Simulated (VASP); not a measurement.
A run of VASP 6.6.1:

File INCAR:

```
SYSTEM = Zr6SiO16
ALGO = Normal ; EDIFF = 1E-6
ENCUT = 520 ; GGA = PE
GGA_COMPAT = .FALSE. ; ISIF = 2
ISMEAR = -1 ; LASPH = .TRUE.
LCHARG = .FALSE. ; LREAL = .FALSE.
LWAVE = .FALSE. ; NBANDS = 103
NELECT = 176.0 ; NELM = 120
PREC = Accurate ; SIGMA = 0.01
```

File KPOINTS:

```
k-points
0
G
  1 1 1
  0 0 0
```

Contents of POSCAR:

```
Zr6SiO16
1.0
   -3.6208091400      3.6208091400      5.2841687500
    3.6208091400     -3.6208091400      5.2841687500
    3.6208091400      3.6208091400     -5.2841687500
Zr Si O
6 1 16
Direct
    0.0317922110      0.0327577708      0.0203551606
   -0.0398233452      0.4955770476      0.4765209137
    0.5221025770     -0.0187054272      0.5242675984
    0.5155972015      0.5091076966     -0.0196099332
    0.0120139534      0.0093577918      0.5004385004
    0.5046769424      0.0019705941      0.0004153640
   -0.4876805581      0.5096257379     -0.4996299424
    0.3991159791      0.2300992771      0.2585355305
    0.4746060799      0.6382250155      0.7421901308
    0.8810428194      0.0729700222      0.6958081949
    0.8803957269      0.6829338211      0.3049391404
    0.1860228550      0.3962981747      0.7428406378
    0.1565676921      0.9407618434      0.2579264279
    0.6297562809      0.3448830626      0.1477166495
    0.7002340568      0.9797435529      0.8531321408
    0.3253222252      0.0107271147      0.6821421361
    0.4234225026      0.6286110130      0.3460368577
    0.8316299086      0.1410012431      0.3188158823
    0.7856790676      0.5752300693      0.6547678038
    0.0785854047      0.3522899278      0.2679864231
    0.1561462391      0.8317667657      0.8092188534
    0.5875083494      0.3082928307      0.7327530460
    0.5257194898      0.8445910337      0.1916230005
```

Potentials or basis: VASP PAW PBE potentials, release 64 (Zr_sv, Si, O).

Launch:

```console
$ cat potpaw_PBE.64/Zr_sv/POTCAR potpaw_PBE.64/Si/POTCAR potpaw_PBE.64/O/POTCAR > POTCAR
$ mpirun -np 1 vasp_gam > vasp.out
```

Hardware: 1 thread of Intel Xeon 8481C, with other jobs on the host.

Q: Estimate the wall time of this run.

A: Run time: 100 s on 1 thread of Intel Xeon 8481C, on a shared host, peak memory 0.41 GiB. Counts: scf iterations 16, k points 1.
